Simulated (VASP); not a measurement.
Crystal: Al.

```
CELL_PARAMETERS angstrom
-0.18536 4.35951 -3.48657
-4.13286 -0.31204 -3.98396
-3.95405 4.67809 0.13323
ATOMIC_POSITIONS crystal
Al 0.48571 0.48907 0.02553
Al 0.98805 0.49948 0.03501
Al 0.52998 0.01014 0.94988
Al 0.03493 0.99964 0.99595
Al 0.48287 0.52431 0.49637
Al 0.00974 0.49584 0.48530
Al 0.47287 0.03753 0.48660
Al 0.99585 0.94398 0.52535
```

* Program: VASP 6.6.1
* Task: relaxation of the atoms
* Functional: LDA
* Potentials or basis: VASP PAW LDA potentials, release 64 (Al)
* Cutoff: 520 eV
* k mesh: 8 × 8 × 8
* Occupations: gaussian, width 0.15 eV
* Spin: no spin polarisation

At the start: pressure -0.2 GPa; volume 17.42 Å³/atom.

Question: Where does the relaxation end?

Answer: Over 53 steps the energy falls by 142.2 meV/atom at a fixed cell; space group P1 (No. 1, to 0.1 Å) before, P-1 (No. 2, to 0.1 Å).

Step by step:
```tsv
step	energy change (eV)	largest force (eV/Å)	pressure (GPa)
1	0.0000	2.0086	-0.20
3	-0.4867	0.4714	-1.72
5	-0.5170	0.3138	-1.88
7	-0.5605	0.1648	-2.17
9	-0.5698	0.1070	-2.24
11	-0.5809	0.1364	-2.32
13	-0.5981	0.1349	-2.38
15	-0.6119	0.1436	-2.38
17	-0.6232	0.1533	-2.40
19	-0.6367	0.2323	-2.49
21	-0.6674	0.2126	-2.65
23	-0.6702	0.2524	-2.67
25	-0.7056	0.3423	-2.81
27	-0.7526	0.4523	-3.04
29	-0.8174	0.8337	-3.46
31	-0.9773	0.7186	-4.45
33	-0.9870	0.6869	-4.55
35	-1.0861	0.2670	-5.02
37	-1.1172	0.1447	-5.26
39	-1.1248	0.1206	-5.33
41	-1.1321	0.0642	-5.39
43	-1.1347	0.0553	-5.42
45	-1.1364	0.0231	-5.44
47	-1.1370	0.0126	-5.44
49	-1.1371	0.0104	-5.44
51	-1.1373	0.0107	-5.44
53	-1.1374	0.0069	-5.44
```

Final structure:
```cif
data_structure
_symmetry_space_group_name_H-M 'P 1'
_symmetry_Int_Tables_number 1
_cell_length_a 5.5853
_cell_length_b 5.7489
_cell_length_c 6.1267
_cell_angle_alpha 65.955
_cell_angle_beta 52.856
_cell_angle_gamma 65.538
_cell_volume 139.34
loop_
_atom_site_label
_atom_site_type_symbol
_atom_site_fract_x
_atom_site_fract_y
_atom_site_fract_z
_atom_site_occupancy
Al1 Al 0.50224 0.62113 0.99858 1
Al2 Al 0.99720 0.62901 0.00178 1
Al3 Al 0.50242 0.12115 0.99828 1
Al4 Al 0.99717 0.12894 0.00179 1
Al5 Al 0.49773 0.37767 0.50203 1
Al6 Al 0.00236 0.37220 0.49810 1
Al7 Al 0.49812 0.87791 0.50156 1
Al8 Al 0.00277 0.87199 0.49788 1
```

Cost: the LDA relaxation behind this (8 atoms in its input) took 38 min of wall time on 4 MPI ranks of Intel Xeon 6975P-C (Granite Rapids). The command was `mpirun -np 4 vasp_std > vasp.out`. The host was shared with other jobs.
